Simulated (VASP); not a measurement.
Runs of VASP 6.6.1 on CuI. The structure is that of space group F-43m (No. 216), or close to it. The cells are those of the table. 

```csv
cell,gap on the mesh (eV),pressure (GPa)
"a = 4.309, b = 4.309, c = 4.330 Å, angles 59.8, 59.8, 60.3°, 2 atoms",(a),(b)
"a = 4.330, b = 4.330, c = 4.373 Å, angles 59.7, 59.7, 60.7°, 2 atoms",1.02,-1.1
"a = 4.287 Å, angles 60.0°, 2 atoms",1.14,0.3
"a = 4.245, b = 4.245, c = 4.201 Å, angles 60.3, 60.3, 59.3°, 2 atoms",1.24,2.1
"a = 4.266, b = 4.266, c = 4.244 Å, angles 60.2, 60.2, 59.7°, 2 atoms",1.19,1.2
```

Alike in all rows: task single point; level PBE; potentials or basis VASP PAW PBE potentials, release 64 (Cu, I); no spin polarisation; k mesh 6 × 6 × 6; cutoff (eV) 600; smearing fermi-dirac 0.05 eV.

Question: Fill in the values left out.

Answer: (a) 1.08; (b) -0.4.

Caveats: spin-orbit coupling is left out, which moves the levels of the heavy elements.

A k mesh can miss the band edges, and the runs leave out spin-orbit coupling on I.

Run times: 5 timed runs behind this (PBE single point; inputs of 2 atoms) needed 22 to 45 s of wall time each (median 41 s), on one MPI rank of Intel Xeon Platinum 8375C (Ice Lake). Launch command: `mpirun -np 1 vasp_std > vasp.out`. The hosts were shared, so the times are rough.
